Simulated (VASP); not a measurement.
# Co (Fd-3m) in VASP: notebook

Co is run at these levels: PBEsol; tasks: single point.

Everything below comes from runs of VASP 6.6.1. Logs are shortened: lines on timing, memory, paths and dates and some standing lists are left out, and cuts for length are marked.

## 1. The cell of the first run

It takes space group Fd-3m (No. 227, cubic). Conventional cell: a = 4.647 Å, b = 4.647 Å, c = 4.647 Å, α = 90.00°, β = 90.00°, γ = 90.00°. Co (site symmetry -43m) has 4 Co at 2.01 Å within 2.7 Å.

This isn't the form of Co at room conditions, which is hcp.

## 2. Single point, PBEsol (12.54 Å³/atom)

File INCAR:

```
SYSTEM = Co
PREC = Accurate
ENCUT = 600
EDIFF = 1E-6
ISMEAR = -1
SIGMA = 0.1
LREAL = .False.
LASPH = .True.
NELM = 120
ALGO = Normal
ISIF = 2
LWAVE = .False.
LCHARG = .True.
GGA = PS
LELF = .True.
LVHAR = .True.
NBANDS = 16
GGA_COMPAT = .False.
```

File KPOINTS:

```
Automatic mesh
0
Gamma
  13 13 13
  0 0 0
```

File POSCAR:

```
Co
1.0
    0.0000000000      2.3232832453      2.3232832453
    2.3232832453      0.0000000000      2.3232832453
    2.3232832453      2.3232832453      0.0000000000
Co
2
Direct
    0.1250000000      0.1250000000      0.1250000000
    0.8750000000      0.8750000000      0.8750000000
```

Potentials or basis: VASP PAW PBE potentials, release 64 (Co).

Command:

```
> cat potpaw_PBE.64/Co/POTCAR > POTCAR
> mpirun -np 1 vasp_std > vasp.out
```

OUTCAR:

```text
SYSTEM = Co
   PREC = Accurate
   ENCUT = 600
   EDIFF = 1E-6
   ISMEAR = -1
   LREAL = .False.
   LASPH = .True.
   NELM = 120
   ISIF = 2
   GGA = PS

 ion  position               nearest neighbor table
   1  0.125  0.125  0.125-   2 2.01   2 2.01   2 2.01   2 2.01
   2  0.875  0.875  0.875-   1 2.01   1 2.01   1 2.01   1 2.01

  LATTYP: Found a face centered cubic cell.
 ALAT       =     4.6465664906

  Lattice vectors:

 A1 = (   0.0000000000,   2.3232832453,   2.3232832453)
 A2 = (   2.3232832453,   0.0000000000,   2.3232832453)
 A3 = (   2.3232832453,   2.3232832453,   0.0000000000)

Analysis of symmetry for initial positions (statically):
=====================================================================
 Subroutine PRICEL returns:
 Original cell was already a primitive cell.

 Routine SETGRP: Setting up the symmetry group for a
 face centered cubic supercell.

 Subroutine GETGRP returns: Found 48 space group operations
 (whereof 12 operations were pure point group operations)
 out of a pool of 48 trial point group operations.

The static configuration has the point symmetry D_3d.
 The point group associated with its full space group is O_h .

Analysis of symmetry for dynamics (positions and initial velocities):
=====================================================================
 Subroutine PRICEL returns:
 Original cell was already a primitive cell.

 Routine SETGRP: Setting up the symmetry group for a
 face centered cubic supercell.

 Subroutine GETGRP returns: Found 48 space group operations
 (whereof 12 operations were pure point group operations)
 out of a pool of 48 trial point group operations.

The dynamic configuration has the point symmetry D_3d.
 The point group associated with its full space group is O_h .

 Subroutine INISYM returns: Found 48 space group operations
 (whereof 12 operations are pure point group operations),
 and found     1 'primitive' translations

----------------------------------------------------------------------------------------

                                     Primitive cell

  volume of cell :      25.0805

  direct lattice vectors                    reciprocal lattice vectors
     0.000000000  2.323283245  2.323283245    -0.215212674  0.215212674  0.215212674
     2.323283245  0.000000000  2.323283245     0.215212674 -0.215212674  0.215212674
     2.323283245  2.323283245  0.000000000     0.215212674  0.215212674 -0.215212674

  length of vectors
     3.285618675  3.285618675  3.285618675     0.372759286  0.372759286  0.372759286

  position of ions in fractional coordinates (direct lattice)
     0.125000000  0.125000000  0.125000000
     0.875000000  0.875000000  0.875000000

  ion indices of the primitive-cell ions
   primitive index   ion index
                 1           1
                 2           2

----------------------------------------------------------------------------------------

 KPOINTS: Automatic mesh

Automatic generation of k-mesh.
 Grid dimensions read from file:
 generate k-points for:   13   13   13

 Generating k-lattice:

  Cartesian coordinates                     Fractional coordinates (reciprocal lattice)
    -0.016554821  0.016554821  0.016554821     0.076923077  0.000000000  0.000000000
     0.016554821 -0.016554821  0.016554821     0.000000000  0.076923077  0.000000000
     0.016554821  0.016554821 -0.016554821     0.000000000  0.000000000  0.076923077

  Length of vectors
     0.028673791  0.028673791  0.028673791

  Shift w.r.t. Gamma in fractional coordinates (k-lattice)
     0.000000000  0.000000000  0.000000000

 Subroutine IBZKPT returns following result:
 ===========================================

 Found     84 irreducible k-points:

 Following reciprocal coordinates:
            Coordinates               Weight
  0.000000  0.000000  0.000000      1.000000
  0.076923  0.000000  0.000000      8.000000
  0.153846  0.000000  0.000000      8.000000
  0.230769  0.000000  0.000000      8.000000
  0.307692  0.000000  0.000000      8.000000
  0.384615  0.000000  0.000000      8.000000
[... 16 lines left out ...]
  0.384615  0.153846  0.000000     24.000000
  0.461538  0.153846  0.000000     24.000000
 [... further k-points ...]
   k-points           NKPTS =     84   k-points in BZ     NKDIM =     84   number of bands    NBANDS=     16
   number of dos      NEDOS =    301   number of ions     NIONS =      2
   total plane-waves  NPLWV =  21952
   dimension x,y,z NGX =    28 NGY =   28 NGZ =   28
   dimension x,y,z NGXF=    56 NGYF=   56 NGZF=   56
   ions per type =               2
   NGX,Y,Z   is equivalent  to a cutoff of  14.17, 14.17, 14.17 a.u.
   NGXF,Y,Z  is equivalent  to a cutoff of  28.33, 28.33, 28.33 a.u.
 SYSTEM =  Co
   PREC   = accura    normal or accurate (medium, high low for compatibility)
   ISTART =      0    job   : 0-new  1-cont  2-samecut
   ICHARG =      2    charge: 1-file 2-atom 10-const
   ISPIN  =      1    spin polarized calculation?
[... 108 lines left out ...]
  band No.  band energies     occupation
      1       2.3442      2.00000
      2       4.3051      2.00000
      3       4.3051      2.00000
      4       4.9861      2.00000
      5       5.1464      2.00000
      6       5.1464      2.00000
[... 8 lines left out ...]
     15      22.1205      0.00000
     16      24.2302      0.00000

 k-point     6 :       0.3846    0.0000    0.0000
  band No.  band energies     occupation
      1       3.1882      2.00000
      2       4.4157      2.00000
      3       4.4157      2.00000
      4       4.9406      2.00000
      5       5.0033      2.00000
      6       5.0033      2.00000
[... 8 lines left out ...]
     15      21.7620      0.00000
     16      23.6462      0.00000

 k-point     7 :       0.4615    0.0000    0.0000
  band No.  band energies     occupation
      1       3.9194      2.00000
      2       4.5764      2.00000
      3       4.5764      2.00000
      4       4.5976      2.00000
      5       4.8120      2.00000
      6       4.8120      2.00000
[... 8 lines left out ...]
     15      21.5845      0.00000
     16      23.3518      0.00000

 k-point     8 :       0.0769    0.0769    0.0000
  band No.  band energies     occupation
      1       0.5822      2.00000
      2       4.2617      2.00000
      3       4.5368      2.00000
      4       4.7942      2.00000
      5       4.7942      2.00000
      6       5.0075      2.00000
[... 8 lines left out ...]
     15      22.8903      0.00000
     16      25.0025      0.00000

 k-point     9 :       0.1538    0.0769    0.0000
  band No.  band energies     occupation
      1       0.8892      2.00000
      2       4.1323      2.00000
      3       4.5157      2.00000
      4       4.8134      2.00000
      5       4.9088      2.00000
      6       5.1851      2.00000
[... 8 lines left out ...]
     15      23.4003      0.00000
     16      23.7202      0.00000
[... 172 lines left out ...]
 k-point    19 :      -0.0769    0.0769    0.0000
  band No.  band energies     occupation
      1       0.7578      2.00000
      2       4.2360      2.00000
      3       4.4337      2.00000
      4       4.8038      2.00000
      5       4.9244      2.00000
      6       5.0866      2.00000
[... 8 lines left out ...]
     15      23.8195      0.00000
     16      23.9591      0.00000

 k-point    20 :       0.1538    0.1538    0.0000
  band No.  band energies     occupation
      1       1.1084      2.00000
      2       3.9728      2.00000
      3       4.7204      2.00000
      4       4.8246      2.00000
      5       4.8246      2.00000
      6       5.3427      2.00000
[... 8 lines left out ...]
     15      22.0028      0.00000
     16      22.3049      0.00000

 k-point    21 :       0.2308    0.1538    0.0000
  band No.  band energies     occupation
      1       1.5708      2.00000
      2       3.8670      2.00000
      3       4.7297      2.00000
      4       4.8447      2.00000
      5       4.9444      2.00000
      6       5.5087      2.00000
[... 8 lines left out ...]
     15      21.1451      0.00000
     16      22.4150      0.00000

 k-point    22 :       0.3077    0.1538    0.0000
  band No.  band energies     occupation
      1       2.2297      2.00000
      2       3.8321      2.00000
      3       4.7472      2.00000
      4       4.8786      2.00000
      5       5.0036      2.00000
      6       5.5877      2.00000
[... 8 lines left out ...]
     15      20.8705      0.00000
     16      23.7747      0.00000

 k-point    23 :       0.3846    0.1538    0.0000
  band No.  band energies     occupation
      1       2.9824      2.00000
      2       3.8617      2.00000
      3       4.8012      2.00000
      4       4.9077      2.00000
      5       4.9566      2.00000
      6       5.5289      2.00000
[... 8 lines left out ...]
     15      20.6871      0.00000
     16      25.3658      0.00000

 k-point    24 :       0.4615    0.1538    0.0000
  band No.  band energies     occupation
      1       3.6446      2.00000
      2       3.9321      2.00000
      3       4.7143      2.00000
      4       4.8587      2.00000
      5       5.0126      2.00000
      6       5.4624      2.00000
[... 8 lines left out ...]
     15      20.6395      0.00000
     16      26.0407      0.00000

 [... further k-points ...]
[... 5 lines left out ...]
  --------------------------------------------------------------------------------------
  -------------------------------------------------------------------------------------
  Total        3.4819408      3.4819408      3.4819408     -0.0000000      0.0000000      0.0000000
  in kB      222.4310903    222.4310903    222.4310903     -0.0000000      0.0000000      0.0000000
  external PRESSURE =     222.4310903 kB  Pullay stress =       0.0000000 kB

 VOLUME and BASIS-vectors are now :
 -----------------------------------------------------------------------------
  energy-cutoff  :      600.00
  volume of cell :       25.08
      direct lattice vectors                 reciprocal lattice vectors
     0.000000000  2.323283245  2.323283245    -0.215212674  0.215212674  0.215212674
     2.323283245  0.000000000  2.323283245     0.215212674 -0.215212674  0.215212674
     2.323283245  2.323283245  0.000000000     0.215212674  0.215212674 -0.215212674

 POSITION                                       TOTAL-FORCE (eV/Angst)
 -----------------------------------------------------------------------------------
      0.58082      0.58082      0.58082         0.000000      0.000000      0.000000
      4.06575      4.06575      4.06575        -0.000000     -0.000000     -0.000000
 -----------------------------------------------------------------------------------
    total drift:                                0.000000      0.000000     -0.000000

  FREE ENERGIE OF THE ION-ELECTRON SYSTEM (eV)
  ---------------------------------------------------
  free  energy   TOTEN  =       -12.5098864325 eV

  energy  without entropy=      -12.3997908187  energy(sigma->0) =      -12.45483863
```

Run time: 24 s. Hardware: 1 thread of AMD EPYC 9R45 (Zen 5), shared host; peak memory 0.15 GiB.

Results:

```yaml
Free_energy: -12.5099 eV
Pressure: 22.2 GPa
Band_gap_on_the_k_mesh: zero (bands 9 and 10 overlap by 1.06 eV)
```

Levels at points of the mesh, in eV from the Fermi level:
```tsv
k point	band 7	band 8	band 9	band 10	band 11	band 12
(0.00, 0.00, 0.00)	-1.32	-1.32	-1.32	0.41	0.41	14.98
```

Caveat: the cell stands under pressure; the PAW data sets were made with another functional, which shifts forces and pressure a little; the run has no spin polarisation. Spin polarisation is off, so any magnetic state and its effect on volume and gap are missing.

## 3. Single point, PBEsol (13.11 Å³/atom)

This run uses another cell than the first one, of 13.11 Å³/atom.

File INCAR:

```
SYSTEM = Co
PREC = Accurate ; ENCUT = 600
EDIFF = 1E-6 ; ISMEAR = -1
SIGMA = 0.1 ; LREAL = .FALSE.
LASPH = .TRUE. ; NELM = 120
ALGO = Normal ; ISIF = 2
LWAVE = .FALSE. ; LCHARG = .FALSE.
GGA = PS ; NBANDS = 16
GGA_COMPAT = .FALSE.
```

File KPOINTS:

```
Automatic mesh
0
G
  13 13 13
  0 0 0
```

File POSCAR:

```
Co
1.0
    0.0000000000      2.3579642276      2.3579642276
    2.3579642276      0.0000000000      2.3579642276
    2.3579642276      2.3579642276      0.0000000000
Co
2
Direct
    0.1250000000      0.1250000000      0.1250000000
    0.8750000000      0.8750000000      0.8750000000
```

Potentials or basis: VASP PAW PBE potentials, release 64 (Co).

Command:

```
> cat potpaw_PBE.64/Co/POTCAR > POTCAR
> mpirun -np 1 vasp_std > vasp.out
```

Run time: 22 s. Hardware: 1 thread of AMD EPYC 9R45 (Zen 5), shared host; peak memory 0.15 GiB.

Results (log left out):

```yaml
Free_energy: -12.6322 eV
Pressure: 12.5 GPa
Band_gap_on_the_k_mesh: zero (bands 9 and 10 overlap by 1.00 eV)
```

Levels at points of the mesh, in eV from the Fermi level:
| k point | band 6 | band 7 | band 8 | band 9 | band 10 | band 11 | band 12 | band 13 |
| --- | --- | --- | --- | --- | --- | --- | --- | --- |
| (0.00, 0.00, 0.00) | -3.34 | -1.24 | -1.24 | -1.24 | 0.38 | 0.38 | 14.53 | 14.53 |

Caveat: the cell stands under pressure; the PAW data sets were made with another functional, which shifts forces and pressure a little; the run has no spin polarisation.

## 4. Single point, PBEsol (13.68 Å³/atom)

This run uses another cell than the first one, of 13.68 Å³/atom.

File INCAR:

```
PREC     = Accurate       # precision mode
ENCUT    = 600            # plane-wave cutoff, eV
EDIFF    = 1E-6           # SCF threshold, eV
ISMEAR   = -1             # smearing method
SIGMA    = 0.1            # smearing width, eV
LREAL    = False          # projectors in reciprocal space
LASPH    = True           # aspherical terms in the spheres
NELM     = 120            # most SCF steps
ALGO     = Normal         # electronic algorithm
ISIF     = 2              # what is computed and relaxed
LWAVE    = False          # write WAVECAR
LCHARG   = False          # write CHGCAR
GGA      = PS             # functional
NBANDS   = 16             # bands
GGA_COMPAT= False
```

File KPOINTS:

```
Automatic mesh
0
Gamma
  13 13 13
```

File POSCAR:

```
Co
1.0
    0.0000000000      2.3916539825      2.3916539825
    2.3916539825      0.0000000000      2.3916539825
    2.3916539825      2.3916539825      0.0000000000
Co
2
Direct
    0.1250000000      0.1250000000      0.1250000000
    0.8750000000      0.8750000000      0.8750000000
```

Command:

```
> cat potpaw_PBE.64/Co/POTCAR > POTCAR
> mpirun -np 1 vasp_std > vasp.out
```

Wall time 22 s (1 thread of AMD EPYC 9R45 (Zen 5), shared host); peak memory 0.15 GiB.

The run converged. Its results:

```yaml
Free_energy: -12.6925 eV
Pressure: 4.7 GPa
Band_gap_on_the_k_mesh: zero (bands 9 and 10 overlap by 0.94 eV)
```

Levels at points of the mesh, in eV from the Fermi level:
| k point | band 6 | band 7 | band 8 | band 9 | band 10 | band 11 | band 12 | band 13 |
| --- | --- | --- | --- | --- | --- | --- | --- | --- |
| (0.00, 0.00, 0.00) | -3.17 | -1.17 | -1.17 | -1.17 | 0.35 | 0.35 | 14.10 | 14.10 |

Caveat: the cell stands under pressure; the PAW data sets were made with another functional, which shifts forces and pressure a little; the run has no spin polarisation.

## 5. Single point, PBEsol (14.25 Å³/atom)

This run uses another cell than the first one, of 14.25 Å³/atom.

File INCAR:

```
PREC = Accurate
ENCUT = 600
EDIFF = 1E-6
ISMEAR = -1
SIGMA = 0.1
LREAL = False
LASPH = True
NELM = 120
ALGO = Normal
ISIF = 2
LWAVE = False
LCHARG = True
GGA = PS
LELF = True
LVHAR = True
NBANDS = 16
GGA_COMPAT = False
```

KPOINTS is that of step 4.

File POSCAR:

```
Co
1.0
    0.0000000000      2.4244204375      2.4244204375
    2.4244204375      0.0000000000      2.4244204375
    2.4244204375      2.4244204375      0.0000000000
Co
2
Direct
    0.1250000000      0.1250000000      0.1250000000
    0.8750000000      0.8750000000      0.8750000000
```

Command:

```
> cat potpaw_PBE.64/Co/POTCAR > POTCAR
> mpirun -np 1 vasp_std > vasp.out
```

It took 22 s on 1 thread of AMD EPYC 9R45 (Zen 5), shared host; peak memory 0.15 GiB.

The run converged. Its results:

```yaml
Free_energy: -12.7030 eV
Pressure: -1.5 GPa
Band_gap_on_the_k_mesh: zero (bands 9 and 10 overlap by 0.88 eV)
```

Levels at points of the mesh, in eV from the Fermi level:
| k point | band 6 | band 7 | band 8 | band 9 | band 10 | band 11 | band 12 | band 13 |
| --- | --- | --- | --- | --- | --- | --- | --- | --- |
| (0.00, 0.00, 0.00) | -3.01 | -1.11 | -1.11 | -1.11 | 0.33 | 0.33 | 13.69 | 13.69 |

Caveat: the PAW data sets were made with another functional, which shifts forces and pressure a little; the run has no spin polarisation. Spin polarisation is off, so any magnetic state and its effect on volume and gap are missing.

## 6. Single point, PBEsol (14.82 Å³/atom)

This run uses another cell than the first one, of 14.82 Å³/atom.

File INCAR:

```
SYSTEM = Co
PREC = Accurate
ENCUT = 600
EDIFF = 1E-6
ISMEAR = -1
SIGMA = 0.1
LREAL = .False.
LASPH = .True.
NELM = 120
ALGO = Normal
ISIF = 2
LWAVE = .False.
LCHARG = .False.
GGA = PS
NBANDS = 16
GGA_COMPAT = .False.
```

File KPOINTS:

```
Automatic mesh
0
Gamma
  13 13 13
  0 0 0
```

File POSCAR:

```
Co
1.0
    0.0000000000      2.4563243651      2.4563243651
    2.4563243651      0.0000000000      2.4563243651
    2.4563243651      2.4563243651      0.0000000000
Co
2
Direct
    0.1250000000      0.1250000000      0.1250000000
    0.8750000000      0.8750000000      0.8750000000
```

Potentials or basis: VASP PAW PBE potentials, release 64 (Co).

Command:

```
> cat potpaw_PBE.64/Co/POTCAR > POTCAR
> mpirun -np 1 vasp_std > vasp.out
```

Wall time 22 s (1 thread of AMD EPYC 9R45 (Zen 5), shared host); peak memory 0.15 GiB.

Results (log left out):

| Quantity | Value |
| --- | --- |
| Free energy | -12.6739 eV |
| Pressure | -6.5 GPa |
| Band gap on the k mesh | zero (bands 9 and 10 overlap by 0.83 eV) |

Levels at points of the mesh, in eV from the Fermi level:
```csv
k point,band 7,band 8,band 9,band 10,band 11,band 12
"(0.00, 0.00, 0.00)",-1.05,-1.05,-1.05,0.30,0.30,13.30
```

Caveat: the cell stands under tension; the PAW data sets were made with another functional, which shifts forces and pressure a little; the run has no spin polarisation.

## 7. Overview

```csv
cell,gap on the mesh (eV),pressure (GPa)
"a = 3.286 Å, angles 60.0°, 2 atoms",none,22.2
"a = 3.335 Å, angles 60.0°, 2 atoms",none,12.5
"a = 3.382 Å, angles 60.0°, 2 atoms",none,4.7
"a = 3.429 Å, angles 60.0°, 2 atoms",none,-1.5
"a = 3.474 Å, angles 60.0°, 2 atoms",none,-6.5
```

Alike in all rows: task single point; level PBEsol; potentials or basis VASP PAW PBE potentials, release 64 (Co); no spin polarisation; k mesh 13 × 13 × 13; cutoff (eV) 600; smearing fermi-dirac 0.1 eV.

Caveats: the PAW data sets were made with another functional, which shifts forces and pressure a little; the run has no spin polarisation; the cell stands under pressure (at least some runs); the cell stands under tension (at least some runs).

Absolute energies hang on the potentials; compare differences alone.
